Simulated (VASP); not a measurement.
# SiNi (Pnma) in VASP: single point with PBE

Aim: the single point of SiNi with PBE.

All numbers are computed with VASP 6.6.1; they aren't measurements. Logs are shortened: lines on timing, memory, paths and dates and some standing lists are left out, and cuts for length are marked.

## (1) The cell of the first run

The structure is orthorhombic, space group Pnma (No. 62). Conventional cell: a = 5.138 Å, b = 3.397 Å, c = 5.599 Å, α = 90.00°, β = 90.00°, γ = 90.00°. Within 3.0 Å of Si (site symmetry m) lie 6 Ni at 2.29 to 2.41 Å and 2 Si at 2.68 Å. Ni (site symmetry m) has 6 Si at 2.29 to 2.41 Å and 4 Ni at 2.66 to 2.71 Å within 3.0 Å.

## (2) Single point, PBE

File INCAR:

```
SYSTEM = SiNi
PREC     = Accurate       ! precision mode
ENCUT    = 520            ! plane-wave cutoff, eV
EDIFF    = 1E-6           ! SCF threshold, eV
ISMEAR   = 1              ! smearing method
SIGMA    = 0.1            ! smearing width, eV
LREAL    = Auto         
LASPH    = .True.         ! aspherical terms in the spheres
NELM     = 100            ! most SCF steps
ALGO     = Normal         ! electronic algorithm
ISIF     = 2              ! what is computed and relaxed
LWAVE    = .False.        ! write WAVECAR
LCHARG   = .True.         ! write CHGCAR
GGA      = PE             ! functional
LELF     = .True.         ! ELF
LVHAR    = .True.       
NBANDS   = 134            ! bands
```

File KPOINTS:

```
regular mesh
0
Gamma
  2 2 2
  0 0 0
```

File POSCAR:

```
SiNi
1.0
   -5.1384090199      3.3970617209      5.5985037789
    5.1384090199     -3.3970617209      5.5985037789
    5.1384090199      3.3970617209     -5.5985037789
Si Ni
16 16
Direct
    0.1679189624      0.2033717879      0.7854528255
    0.1679189624      0.7033717879      0.2854528255
    0.6679189624      0.2033717879      0.2854528255
    0.6679189624      0.7033717879      0.7854528255
    0.3320810376      0.2966282121      0.2145471745
    0.3320810376      0.7966282121      0.7145471745
    0.8320810376      0.2966282121      0.7145471745
    0.8320810376      0.7966282121      0.2145471745
    0.3320810376      0.1175338631      0.5354528255
    0.3320810376      0.6175338631      0.0354528255
    0.8320810376      0.1175338631      0.0354528255
    0.8320810376      0.6175338631      0.5354528255
    0.1679189624      0.3824661369      0.4645471745
    0.1679189624      0.8824661369      0.9645471745
    0.6679189624      0.3824661369      0.9645471745
    0.6679189624      0.8824661369      0.4645471745
    0.4692867001      0.0984900676      0.8792033675
    0.4692867001      0.5984900676      0.3792033675
    0.9692867001      0.0984900676      0.3792033675
    0.9692867001      0.5984900676      0.8792033675
    0.0307132999      0.4015099324      0.1207966325
    0.0307132999      0.9015099324      0.6207966325
    0.5307132999      0.4015099324      0.6207966325
    0.5307132999      0.9015099324      0.1207966325
    0.0307132999      0.4099166674      0.6292033675
    0.0307132999      0.9099166674      0.1292033675
    0.5307132999      0.4099166674      0.1292033675
    0.5307132999      0.9099166674      0.6292033675
    0.4692867001      0.0900833326      0.3707966325
    0.4692867001      0.5900833326      0.8707966325
    0.9692867001      0.0900833326      0.8707966325
    0.9692867001      0.5900833326      0.3707966325
```

Potentials or basis: VASP PAW PBE potentials, release 64 (Si, Ni).

The run is started by

```bash
> cat potpaw_PBE.64/Si/POTCAR potpaw_PBE.64/Ni/POTCAR > POTCAR
> mpirun -np 1 vasp_std > vasp.out
```

OUTCAR:

```text
SYSTEM = SiNi
   PREC = Accurate
   ENCUT = 520
   EDIFF = 1E-6
   ISMEAR = 1
   LREAL = Auto
   LASPH = .True.
   NELM = 100
   ISIF = 2
   GGA = PE

 ion  position               nearest neighbor table
   1  0.168  0.203  0.785-  22 2.29  27 2.33  25 2.33  31 2.39  17 2.41  19 2.41   5 2.68   7 2.68

   2  0.168  0.703  0.285-  21 2.29  28 2.33  26 2.33  32 2.39  18 2.41  20 2.41   6 2.68   8 2.68

   3  0.668  0.203  0.285-  24 2.29  25 2.33  27 2.33  29 2.39  19 2.41  17 2.41   7 2.68   5 2.68
[... 45 lines left out ...]
  26  0.031  0.910  0.129-  14 2.29   4 2.33   2 2.33   8 2.39  11 2.41   9 2.41  19 2.66  20 2.66
                            29 2.71  31 2.71
  27  0.531  0.410  0.129-  15 2.29   1 2.33   3 2.33   5 2.39  12 2.41  10 2.41  17 2.66  18 2.66
                            30 2.71  32 2.71
  28  0.531  0.910  0.629-  16 2.29   2 2.33   4 2.33   6 2.39  11 2.41   9 2.41  17 2.66  18 2.66
                            29 2.71  31 2.71
  29  0.469  0.090  0.371-   9 2.29   7 2.33   5 2.33   3 2.39  14 2.41  16 2.41  23 2.66  24 2.66
                            26 2.71  28 2.71
  30  0.469  0.590  0.871-  10 2.29   8 2.33   6 2.33   4 2.39  13 2.41  15 2.41  23 2.66  24 2.66
                            25 2.71  27 2.71
  31  0.969  0.090  0.871-  11 2.29   5 2.33   7 2.33   1 2.39  14 2.41  16 2.41  21 2.66  22 2.66
                            26 2.71  28 2.71
  32  0.969  0.590  0.371-  12 2.29   6 2.33   8 2.33   2 2.39  13 2.41  15 2.41  21 2.66  22 2.66
                            25 2.71  27 2.71

  LATTYP: Found a body centered orthorhombic cell.
 ALAT       =     6.7941234418
 B/A-ratio  =     1.5126039625
 C/A-ratio  =     1.6480429968

  Lattice vectors:

 A1 = (   5.1384090199,   3.3970617209,   5.5985037789)
 A2 = (  -5.1384090199,  -3.3970617209,   5.5985037789)
 A3 = (   5.1384090199,  -3.3970617209,  -5.5985037789)

Analysis of symmetry for initial positions (statically):
=====================================================================
 Subroutine PRICEL returns following result:

  LATTYP: Found a simple orthorhombic cell.
 ALAT       =     3.3970617209
 B/A-ratio  =     1.5126039625
 C/A-ratio  =     1.6480429968

  Lattice vectors:

 A1 = (   0.0000000000,   3.3970617209,   0.0000000000)
 A2 = (   5.1384090199,   0.0000000000,   0.0000000000)
 A3 = (   0.0000000000,   0.0000000000,  -5.5985037789)

   4 primitive cells build up your supercell.

 Routine SETGRP: Setting up the symmetry group for a
 body centered orthorhombic supercell.

 Subroutine GETGRP returns: Found  8 space group operations
 (whereof  2 operations were pure point group operations)
 out of a pool of  8 trial point group operations.

[... 128 lines left out ...]
   POTIM  = 0.5000    time-step for ionic-motion
   TEBEG  =    0.0;   TEEND  =   0.0 temperature during run
   PSTRESS=    0.0 pullay stress
   NELECT =     224.0000    total number of electrons
   NUPDOWN=      -1.0000    fix difference up-down
   EMIN   =  10.00;   EMAX   =-10.00  energy-range for DOS
   EFERMI =   0.00;   METHOD = LEGACY
   ISMEAR =     1;   SIGMA  =   0.10  broadening in eV -4-tet -1-fermi 0-gaus
   EFERMI_NEDOS =   21; number of points for ismear=-14 and -15
   IALGO  =     38    algorithm
   IMIX   =      4    mixing-type and parameters
     AMIX     =   0.40;   BMIX     =  1.00
     AMIX_MAG =   1.60;   BMIX_MAG =  1.00
  volume/ion in A,a.u.               =      12.22        82.43
  Fermi-wavevector in a.u.,A,eV,Ry     =   1.359783  2.569617 25.157291  1.849009
  Thomas-Fermi vector in A             =   2.486501
   LORBIT       =      0    0 simple, 1 ext, 2 COOP (PROOUT), +10 PAW based schemes
   GGA     = PE    functional components
   LHFCALC =     F    Hartree Fock is set to
   AEXX    =    0.0000 exact exchange contribution
   IVDW    =     0    specifies the selected vdW correction
   LEPSILON=     F    determine dielectric tensor
   LRPA    =     F    only Hartree local field effects (RPA)
 non-spin polarized calculation
 Methfessel and Paxton  Order N= 1 SIGMA  =   0.10
  energy-cutoff  :      520.00
  volume of cell :      390.90
 maximum number of plane-waves:     10543
 NGX is ok and might be reduce to    64

 number of electron     224.0000024 magnetization

 Free energy of the ion-electron system (eV)
  ---------------------------------------------------
  ext. energy  EPLUGINS =         0.00000000
  ---------------------------------------------------
  free energy    TOTEN  =      -190.32896800 eV

  energy without entropy =     -190.31230620  energy(sigma->0) =     -190.32341407

 E-fermi :  10.1139     XC(G=0): -12.1703

 val. band max:       10.0960976799   @ k =   0.5000   0.5000   0.5000
 cond. band min:      10.4117198086   @ k =   0.0000   0.5000  -0.0000
 fundamental gap:      0.3156221287
 Fermi energy:        10.1139219852

 k-point     1 :       0.0000    0.0000    0.0000
  band No.  band energies     occupation
      1      -2.6123      2.00000
      2      -0.7203      2.00000
      3      -0.7203      2.00000
      4       0.5799      2.00000
      5       0.5799      2.00000
      6       0.7705      2.00000
[... 624 lines left out ...]
    123      12.8360      0.00000
    124      12.8360      0.00000
 [bands above 124 left out]

------------------------ aborting loop because EDIFF is reached ----------------------------------------

  FORCE on cell =-STRESS in cart. coord.  units (eV):
  Direction    XX          YY          ZZ          XY          YZ          ZX
  --------------------------------------------------------------------------------------
  -------------------------------------------------------------------------------------
  Total        7.1676916     -5.9152648     -0.3903624      0.0000000      0.0000000      0.0000000
  in kB       29.3782430    -24.2449169     -1.5999799      0.0000000      0.0000000      0.0000000
  external PRESSURE =       1.1777821 kB  Pullay stress =       0.0000000 kB

 VOLUME and BASIS-vectors are now :
 -----------------------------------------------------------------------------
  energy-cutoff  :      520.00
  volume of cell :      390.90
      direct lattice vectors                 reciprocal lattice vectors
    -5.138409020  3.397061721  5.598503779     0.000000000  0.147186022  0.089309576
     5.138409020 -3.397061721  5.598503779     0.097306384  0.000000000  0.089309576
     5.138409020  3.397061721 -5.598503779     0.097306384  0.147186022  0.000000000

 POSITION                                       TOTAL-FORCE (eV/Angst)
 -----------------------------------------------------------------------------------
      4.21815      2.54780     -2.31869        -0.022640      0.000000      0.008282
      4.21815     -0.84927      3.27982        -0.022640      0.000000      0.008282
     -0.92026      2.54780      3.27982        -0.022640     -0.000000      0.008282
      4.21815      2.54780      3.27982        -0.022640      0.000000      0.008282
      0.92026      0.84927      2.31869         0.022640     -0.000000     -0.008282
      6.05867      0.84927      2.31869         0.022640     -0.000000     -0.008282
[... 24 lines left out ...]
     -0.04320      5.94486      1.05573        -0.020455      0.000000     -0.104676
     -0.04320      2.54780      6.65423        -0.020455      0.000000     -0.104676
 -----------------------------------------------------------------------------------
    total drift:                                0.000000     -0.000000      0.000000

  FREE ENERGIE OF THE ION-ELECTRON SYSTEM (eV)
  ---------------------------------------------------
  free  energy   TOTEN  =      -190.3289680030 eV

  energy  without entropy=     -190.3123061974  energy(sigma->0) =     -190.32341407
```

OSZICAR:

```text
N       E                     dE             d eps       ncg     rms          rms(c)
DAV:   1     0.180659235914E+04    0.18066E+04   -0.92657E+04  1340   0.196E+03
DAV:   2     0.358214490484E+02   -0.17708E+04   -0.17103E+04  1340   0.455E+02
DAV:   3    -0.199464189091E+03   -0.23529E+03   -0.21475E+03  1352   0.184E+02
DAV:   4    -0.217815136490E+03   -0.18351E+02   -0.17770E+02  1664   0.482E+01
DAV:   5    -0.218534930559E+03   -0.71979E+00   -0.71629E+00  1768   0.919E+00    0.558E+01
DAV:   6    -0.257877970089E+03   -0.39343E+02   -0.81217E+02  1688   0.193E+02    0.751E+01
DAV:   7    -0.189867611735E+03    0.68010E+02   -0.21448E+02  1610   0.117E+02    0.150E+01
DAV:   8    -0.191020504645E+03   -0.11529E+01   -0.47156E+01  1904   0.276E+01    0.931E+00
DAV:   9    -0.190332046513E+03    0.68846E+00   -0.46420E+00  1640   0.144E+01    0.211E+00
DAV:  10    -0.190341906454E+03   -0.98599E-02   -0.19750E-01  1568   0.220E+00    0.129E+00
DAV:  11    -0.190330259907E+03    0.11647E-01   -0.30247E-02  2040   0.101E+00    0.466E-01
DAV:  12    -0.190329776583E+03    0.48332E-03   -0.76501E-03  1720   0.511E-01    0.279E-01
DAV:  13    -0.190329032394E+03    0.74419E-03   -0.13045E-03  1888   0.239E-01    0.119E-01
DAV:  14    -0.190328980881E+03    0.51513E-04   -0.32854E-04  1488   0.464E-02    0.410E-02
DAV:  15    -0.190328968162E+03    0.12719E-04   -0.30718E-05  2000   0.265E-02    0.868E-03
DAV:  16    -0.190328967078E+03    0.10843E-05   -0.78457E-06  1496   0.110E-02    0.574E-03
DAV:  17    -0.190328968003E+03   -0.92522E-06   -0.10480E-06   762   0.675E-03
   1 F= -.19032897E+03 E0= -.19032341E+03  d E =-.166618E-01
```

Wall time 18 min (1 thread of Intel Xeon Platinum 8375C at 2.90GHz (Ice Lake), shared host); peak memory 0.64 GiB.

Results:

| Quantity | Value |
| --- | --- |
| Free energy | -190.3290 eV |
| Pressure | 0.1 GPa |
| Largest force | 0.107 eV/Å |
| Band gap on the k mesh | zero (bands 112 and 113 overlap by 0.42 eV) |

Forces in eV/Å, atoms in the order of the input:
```
Si  -0.023  0.000  0.008
Si  -0.023  0.000  0.008
Si  -0.023  0.000  0.008
Si  -0.023  0.000  0.008
Si   0.023  0.000 -0.008
Si   0.023  0.000 -0.008
Si   0.023  0.000 -0.008
Si   0.023  0.000 -0.008
Si  -0.023  0.000 -0.008
Si  -0.023  0.000 -0.008
Si  -0.023  0.000 -0.008
Si  -0.023  0.000 -0.008
Si   0.023  0.000  0.008
Si   0.023  0.000  0.008
Si   0.023  0.000  0.008
Si   0.023  0.000  0.008
Ni   0.020  0.000 -0.105
Ni   0.020  0.000 -0.105
Ni   0.020  0.000 -0.105
Ni   0.020  0.000 -0.105
Ni  -0.020  0.000  0.105
Ni  -0.020  0.000  0.105
Ni  -0.020  0.000  0.105
Ni  -0.020  0.000  0.105
Ni   0.020  0.000  0.105
Ni   0.020  0.000  0.105
Ni   0.020  0.000  0.105
Ni   0.020  0.000  0.105
Ni  -0.020  0.000 -0.105
Ni  -0.020  0.000 -0.105
Ni  -0.020  0.000 -0.105
Ni  -0.020  0.000 -0.105
```

Stress tensor (GPa, compression positive):
```
 2.94  0.00  0.00
 0.00 -2.42  0.00
 0.00  0.00 -0.16
```

Caveat: the k points lie up to 0.54 Å⁻¹ apart. Spin polarisation is off, so any magnetic state and its effect on volume and gap are missing.

The gap in the log of VASP goes by the Fermi energy; the results here count the filled bands.